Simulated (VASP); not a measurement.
# CdSe in VASP: further runs, part 4 of 4

VASP 6.6.1. The steps go on from the part before.

**5. Single point, LDA**

This run uses another cell than the first one, of 24.45 Å³/atom.

Contents of INCAR:

```
SYSTEM = CdSe
ALGO     = Normal         ! electronic algorithm
EDIFF    = 1E-6           ! SCF threshold, eV
ENCUT    = 500            ! plane-wave cutoff, eV
GGA      = CA             ! functional
GGA_COMPAT= .False.      
ISIF     = 2              ! what is computed and relaxed
ISMEAR   = 0              ! smearing method
LASPH    = .True.         ! aspherical terms in the spheres
LCHARG   = .False.        ! write CHGCAR
LREAL    = .False.        ! projectors in reciprocal space
LWAVE    = .False.        ! write WAVECAR
NBANDS   = 16             ! bands
NELM     = 120            ! most SCF steps
PREC     = Accurate       ! precision mode
SIGMA    = 0.02           ! smearing width, eV
```

Contents of KPOINTS:

```
k-points
0
Gamma
  12 12 12
  0 0 0
```

Contents of POSCAR:

```
CdSe
1.0
    0.0000000000      2.9024148804      2.9024148804
    2.9024148804      0.0000000000      2.9024148804
    2.9024148804      2.9024148804      0.0000000000
Cd Se
1 1
Direct
    0.0000000000      0.0000000000      0.0000000000
    0.5000000000      0.5000000000      0.5000000000
```

Potentials or basis: VASP PAW LDA potentials, release 64 (Cd, Se).

On the command line:

```
$ cat potpaw_LDA.64/Cd/POTCAR potpaw_LDA.64/Se/POTCAR > POTCAR
$ mpirun -np 1 vasp_std > vasp.out
```

OUTCAR:

```text
SYSTEM = CdSe
   EDIFF = 1E-6
   ENCUT = 500
   GGA = CA
   ISIF = 2
   ISMEAR = 0
   LASPH = .True.
   LREAL = .False.
   NELM = 120
   PREC = Accurate

 ion  position               nearest neighbor table
   1  0.000  0.000  0.000-   2 2.90   2 2.90   2 2.90   2 2.90   2 2.90   2 2.90
   2  0.500  0.500  0.500-   1 2.90   1 2.90   1 2.90   1 2.90   1 2.90   1 2.90

  LATTYP: Found a face centered cubic cell.
 ALAT       =     5.8048297608

  Lattice vectors:

 A1 = (   0.0000000000,   2.9024148804,   2.9024148804)
 A2 = (   2.9024148804,   0.0000000000,   2.9024148804)
 A3 = (   2.9024148804,   2.9024148804,   0.0000000000)

Analysis of symmetry for initial positions (statically):
=====================================================================
 Subroutine PRICEL returns:
 Original cell was already a primitive cell.

 Routine SETGRP: Setting up the symmetry group for a
 face centered cubic supercell.

 Subroutine GETGRP returns: Found 48 space group operations
 (whereof 48 operations were pure point group operations)
 out of a pool of 48 trial point group operations.

The static configuration has the point symmetry O_h .

Analysis of symmetry for dynamics (positions and initial velocities):
=====================================================================
 Subroutine PRICEL returns:
 Original cell was already a primitive cell.

 Routine SETGRP: Setting up the symmetry group for a
 face centered cubic supercell.

 Subroutine GETGRP returns: Found 48 space group operations
 (whereof 48 operations were pure point group operations)
 out of a pool of 48 trial point group operations.

The dynamic configuration has the point symmetry O_h .

 Subroutine INISYM returns: Found 48 space group operations
 (whereof 48 operations are pure point group operations),
 and found     1 'primitive' translations

----------------------------------------------------------------------------------------

                                     Primitive cell

  volume of cell :      48.9000

  direct lattice vectors                    reciprocal lattice vectors
     0.000000000  2.902414880  2.902414880    -0.172270341  0.172270341  0.172270341
     2.902414880  0.000000000  2.902414880     0.172270341 -0.172270341  0.172270341
     2.902414880  2.902414880  0.000000000     0.172270341  0.172270341 -0.172270341

  length of vectors
     4.104634487  4.104634487  4.104634487     0.298380983  0.298380983  0.298380983

  position of ions in fractional coordinates (direct lattice)
     0.000000000  0.000000000  0.000000000
     0.500000000  0.500000000  0.500000000

  ion indices of the primitive-cell ions
   primitive index   ion index
                 1           1
                 2           2

----------------------------------------------------------------------------------------

 KPOINTS: k-points

Automatic generation of k-mesh.
 Grid dimensions read from file:
 generate k-points for:   12   12   12

 Generating k-lattice:

  Cartesian coordinates                     Fractional coordinates (reciprocal lattice)
    -0.014355862  0.014355862  0.014355862     0.083333333  0.000000000  0.000000000
     0.014355862 -0.014355862  0.014355862     0.000000000  0.083333333  0.000000000
     0.014355862  0.014355862 -0.014355862     0.000000000  0.000000000  0.083333333

  Length of vectors
     0.024865082  0.024865082  0.024865082

  Shift w.r.t. Gamma in fractional coordinates (k-lattice)
     0.000000000  0.000000000  0.000000000

 Subroutine IBZKPT returns following result:
 ===========================================

 Found     72 irreducible k-points:

 Following reciprocal coordinates:
            Coordinates               Weight
  0.000000  0.000000  0.000000      1.000000
  0.083333  0.000000  0.000000      8.000000
  0.166667  0.000000  0.000000      8.000000
  0.250000  0.000000  0.000000      8.000000
  0.333333  0.000000  0.000000      8.000000
  0.416667  0.000000  0.000000      8.000000
[... 16 lines left out ...]
  0.500000  0.166667  0.000000     24.000000
 -0.416667  0.166667  0.000000     24.000000
 [... further k-points ...]
   k-points           NKPTS =     72   k-points in BZ     NKDIM =     72   number of bands    NBANDS=     16
   number of dos      NEDOS =    301   number of ions     NIONS =      2
   total plane-waves  NPLWV =  27000
   dimension x,y,z NGX =    30 NGY =   30 NGZ =   30
   dimension x,y,z NGXF=    60 NGYF=   60 NGZF=   60
   ions per type =               1   1
   NGX,Y,Z   is equivalent  to a cutoff of  12.15, 12.15, 12.15 a.u.
   NGXF,Y,Z  is equivalent  to a cutoff of  24.30, 24.30, 24.30 a.u.
 SYSTEM =  CdSe
   PREC   = accura    normal or accurate (medium, high low for compatibility)
   ISTART =      0    job   : 0-new  1-cont  2-samecut
   ICHARG =      2    charge: 1-file 2-atom 10-const
   ISPIN  =      1    spin polarized calculation?
   LNONCOLLINEAR =      F non collinear calculations
   LSORBIT =      F    spin-orbit coupling
   LASPH  =      T    aspherical Exc in radial PAW
   ENCUT  =  500.0 eV  36.75 Ry    6.06 a.u.   7.48  7.48  7.48*2*pi/ulx,y,z
   NELM   =    120;   NELMIN=  2; NELMDL= -5     # of ELM steps
   EDIFF  = 0.1E-05   stopping-criterion for ELM
   LREAL  =      F    real-space projection
   EDIFFG = 0.1E-04   stopping-criterion for IOM
   NSW    =      0    number of steps for IOM
   IBRION =     -1    ionic relax: 0-MD 1-quasi-New 2-CG
   NFREE  =      0    steps in history (QN), initial steepest desc. (CG)
   ISIF   =      2    stress and relaxation
   ISYM   =      2    0-nonsym 1-usesym 2-fastsym
   POTIM  = 0.5000    time-step for ionic-motion
   TEBEG  =    0.0;   TEEND  =   0.0 temperature during run
   PSTRESS=    0.0 pullay stress
   NELECT =      18.0000    total number of electrons
   NUPDOWN=      -1.0000    fix difference up-down
   EMIN   =  10.00;   EMAX   =-10.00  energy-range for DOS
   EFERMI =   0.00;   METHOD = LEGACY
   ISMEAR =     0;   SIGMA  =   0.02  broadening in eV -4-tet -1-fermi 0-gaus
   EFERMI_NEDOS =   21; number of points for ismear=-14 and -15
   IALGO  =     38    algorithm
   IMIX   =      4    mixing-type and parameters
     AMIX     =   0.40;   BMIX     =  1.00
     AMIX_MAG =   1.60;   BMIX_MAG =  1.00
  volume/ion in A,a.u.               =      24.45       165.00
  Fermi-wavevector in a.u.,A,eV,Ry     =   1.173265  2.217150 18.729115  1.376551
  Thomas-Fermi vector in A             =   2.309681
   LORBIT       =      0    0 simple, 1 ext, 2 COOP (PROOUT), +10 PAW based schemes
   GGA     = CA    functional components
   LHFCALC =     F    Hartree Fock is set to
   AEXX    =    0.0000 exact exchange contribution
   IVDW    =     0    specifies the selected vdW correction
   LEPSILON=     F    determine dielectric tensor
   LRPA    =     F    only Hartree local field effects (RPA)
 non-spin polarized calculation
 Gauss-broadening in eV      SIGMA  =   0.02
  energy-cutoff  :      500.00
  volume of cell :       48.90
 maximum number of plane-waves:      1258
 NGX is ok and might be reduce to    30

 number of electron      18.0000008 magnetization

 Free energy of the ion-electron system (eV)
  ---------------------------------------------------
  ext. energy  EPLUGINS =         0.00000000
  ---------------------------------------------------
  free energy    TOTEN  =        -6.46777299 eV

  energy without entropy =       -6.46744361  energy(sigma->0) =       -6.46760830

 E-fermi :   1.8713     XC(G=0): -10.1893

 val. band max:        1.8709407551   @ k =  -0.3333   0.0833   0.0000
 cond. band min:       1.8838616582   @ k =  -0.2500   0.1667   0.0000
 fundamental gap:      0.0129209032
 Fermi energy:         1.8712601402

 k-point     1 :       0.0000    0.0000    0.0000
  band No.  band energies     occupation
      1     -10.8649      2.00000
      2      -5.9397      2.00000
      3      -5.9397      2.00000
      4      -5.9203      2.00000
      5      -5.9203      2.00000
      6      -5.9203      2.00000
[... 8 lines left out ...]
     15      11.2954      0.00000
     16      11.2954      0.00000
[... 419 lines left out ...]
 k-point    24 :      -0.4167    0.1667    0.0000
  band No.  band energies     occupation
      1     -10.0299      2.00000
      2      -6.1029      2.00000
      3      -6.0327      2.00000
      4      -5.9685      2.00000
      5      -5.7937      2.00000
      6      -5.7709      2.00000
[... 8 lines left out ...]
     15      13.7439      0.00000
     16      13.9399      0.00000

 [... further k-points ...]

------------------------ aborting loop because EDIFF is reached ----------------------------------------

  FORCE on cell =-STRESS in cart. coord.  units (eV):
  Direction    XX          YY          ZZ          XY          YZ          ZX
  --------------------------------------------------------------------------------------
  -------------------------------------------------------------------------------------
  Total       -2.1341524     -2.1341524     -2.1341524     -0.0000000     -0.0000000      0.0000000
  in kB      -69.9242038    -69.9242038    -69.9242038     -0.0000000     -0.0000000      0.0000000
  external PRESSURE =     -69.9242038 kB  Pullay stress =       0.0000000 kB

 VOLUME and BASIS-vectors are now :
 -----------------------------------------------------------------------------
  energy-cutoff  :      500.00
  volume of cell :       48.90
      direct lattice vectors                 reciprocal lattice vectors
     0.000000000  2.902414880  2.902414880    -0.172270341  0.172270341  0.172270341
     2.902414880  0.000000000  2.902414880     0.172270341 -0.172270341  0.172270341
     2.902414880  2.902414880  0.000000000     0.172270341  0.172270341 -0.172270341

 POSITION                                       TOTAL-FORCE (eV/Angst)
 -----------------------------------------------------------------------------------
      0.00000      0.00000      0.00000         0.000000      0.000000      0.000000
      2.90241      2.90241      2.90241        -0.000000     -0.000000     -0.000000
 -----------------------------------------------------------------------------------
    total drift:                               -0.000000      0.000000      0.000000

  FREE ENERGIE OF THE ION-ELECTRON SYSTEM (eV)
  ---------------------------------------------------
  free  energy   TOTEN  =        -6.4677729869 eV

  energy  without entropy=       -6.4674436069  energy(sigma->0) =       -6.46760830
```

Wall time 92 s (1 thread of Intel Xeon 8259CL, shared host); peak memory 0.18 GiB.

What came out:

```yaml
Free_energy: -6.4678 eV
Pressure: -7.0 GPa
Band_gap_on_the_k_mesh: zero (bands 9 and 10 overlap by 0.61 eV)
```

Levels at points of the mesh, in eV from the Fermi level:
```
           k point  band 5  band 6  band 7  band 8  band 9  band 10  band 11  band 12  band 13  band 14
(0.00, 0.00, 0.00)   -7.79   -7.79   -0.55   -0.55   -0.55    -0.21     8.63     8.63     8.63     9.42
(0.50, 0.00, 0.00)   -7.66   -7.66   -4.82   -0.02   -0.02     2.92     5.17     5.17     5.56    11.00
(0.50, 0.50, 0.00)   -7.62   -7.19   -3.91   -1.94   -1.94    -0.60     5.49     9.34     9.91     9.91
```

Caveat: the cell stands under tension; semilocal functionals underestimate gaps, and a narrow one can read as zero.

**6. Single point, LDA**

This run uses another cell than the first one, of 25.16 Å³/atom.

Contents of INCAR:

```
SYSTEM = CdSe
ALGO = Normal ; EDIFF = 1E-6
ENCUT = 500 ; GGA_COMPAT = .FALSE.
ISIF = 2 ; ISMEAR = 0
LASPH = .TRUE. ; LCHARG = .FALSE.
LREAL = .FALSE. ; LWAVE = .FALSE.
NBANDS = 16 ; NELM = 120
PREC = Accurate ; SIGMA = 0.02
```

Contents of KPOINTS:

```
k-points
0
G
  12 12 12
  0 0 0
```

Contents of POSCAR:

```
CdSe
1.0
    0.0000000000      2.9303244279      2.9303244279
    2.9303244279      0.0000000000      2.9303244279
    2.9303244279      2.9303244279      0.0000000000
Cd Se
1 1
Direct
    0.0000000000      0.0000000000      0.0000000000
    0.5000000000      0.5000000000      0.5000000000
```

Potentials or basis: VASP PAW LDA potentials, release 64 (Cd, Se).

On the command line:

```
$ cat potpaw_LDA.64/Cd/POTCAR potpaw_LDA.64/Se/POTCAR > POTCAR
$ mpirun -np 1 vasp_std > vasp.out
```

It took 91 s on 1 thread of Intel Xeon 8259CL, shared host; peak memory 0.19 GiB.

The run converged. Its results:

| Quantity | Value |
| --- | --- |
| Free energy | -6.4006 eV |
| Pressure | -8.1 GPa |
| Band gap on the k mesh | zero (bands 9 and 10 overlap by 0.61 eV) |

Levels at points of the mesh, in eV from the Fermi level:
```tsv
k point	band 7	band 8	band 9	band 10	band 11	band 12
(0.00, 0.00, 0.00)	-0.51	-0.51	-0.51	-0.31	8.61	8.61
(0.50, 0.00, 0.00)	-4.68	-0.03	-0.03	2.93	5.17	5.17
(0.50, 0.50, 0.00)	-3.74	-1.84	-1.84	-0.60	5.52	9.14
```

Caveat: the cell stands under tension; semilocal functionals underestimate gaps, and a narrow one can read as zero.

**7. Single point, LDA**

This run uses another cell than the first one, of 23.74 Å³/atom.

Contents of INCAR:

```
PREC = Accurate
ENCUT = 500
EDIFF = 1E-6
ISMEAR = 0
SIGMA = 0.02
LREAL = F
LASPH = T
NELM = 120
ALGO = Normal
ISIF = 2
LWAVE = F
LCHARG = T
LELF = T
LVHAR = T
NBANDS = 16
GGA_COMPAT = F
```

Contents of KPOINTS:

```
Automatic mesh
0
Gamma
  12 12 12
```

Contents of POSCAR:

```
CdSe
1.0
    0.0000000000      2.8739580000      2.8739580000
    2.8739580000      0.0000000000      2.8739580000
    2.8739580000      2.8739580000      0.0000000000
Cd Se
1 1
Direct
    0.0173976098      0.0173976098     -0.0173976098
    0.5000000000      0.5000000000      0.5000000000
```

On the command line:

```
$ cat potpaw_LDA.64/Cd/POTCAR potpaw_LDA.64/Se/POTCAR > POTCAR
$ mpirun -np 1 vasp_std > vasp.out
```

It took 3.1 min on 1 thread of Intel Xeon 8259CL, shared host; peak memory 0.25 GiB.

It converged, with:

```yaml
Free_energy: -6.5201 eV
Pressure: -5.4 GPa
Largest_force: 0.085 eV/Å
Band_gap_on_the_k_mesh: zero (bands 9 and 10 overlap by 0.59 eV)
```

Forces in eV/Å, atoms in the order of the input:
```
Cd   0.000  0.000 -0.085
Se   0.000  0.000  0.085
```

Stress tensor (GPa, compression positive):
```
-5.69  0.00  0.00
 0.00 -5.69  0.00
 0.00  0.00 -4.94
```

Levels at points of the mesh, in eV from the Fermi level:
```tsv
k point	band 5	band 6	band 7	band 8	band 9	band 10	band 11	band 12	band 13	band 14
(0.00, 0.00, 0.00)	-7.84	-7.84	-0.59	-0.58	-0.58	-0.09	8.57	8.57	8.65	9.59
(0.50, 0.00, 0.00)	-7.70	-7.70	-4.96	-0.03	-0.02	2.92	5.18	5.20	5.80	11.11
(0.50, 0.50, 0.00)	-7.65	-7.18	-4.11	-2.04	-2.04	-0.57	5.46	9.59	10.14	10.14
(0.00, 0.50, 0.50)	-7.65	-7.18	-4.08	-2.05	-2.02	-0.58	5.42	9.56	10.16	10.17
```

Caveat: the cell stands under tension; semilocal functionals underestimate gaps, and a narrow one can read as zero.

**8. The runs side by side**

```csv
cell,gap on the mesh (eV),pressure (GPa)
"a = 3.981 Å, angles 60.0°, 2 atoms, atomic positions A",none,-2.0
"a = 4.023 Å, angles 60.0°, 2 atoms, atomic positions A",none,-4.0
"a = 4.064 Å, angles 60.0°, 2 atoms, atomic positions A",none,-5.6
"a = 4.105 Å, angles 60.0°, 2 atoms, atomic positions A",none,-7.0
"a = 4.144 Å, angles 60.0°, 2 atoms, atomic positions A",none,-8.1
"a = 4.064 Å, angles 60.0°, 2 atoms, atomic positions B",none,-5.4
```

Alike in all rows: task single point; level LDA; potentials or basis VASP PAW LDA potentials, release 64 (Cd, Se); no spin polarisation; k mesh 12 × 12 × 12; cutoff (eV) 500; smearing gaussian 0.02 eV.

Caveats: semilocal functionals underestimate gaps, and a narrow one can read as zero; the cell stands under tension (at least some runs).

Total energies depend on the potentials used, so only differences within one code and one set of settings carry meaning.
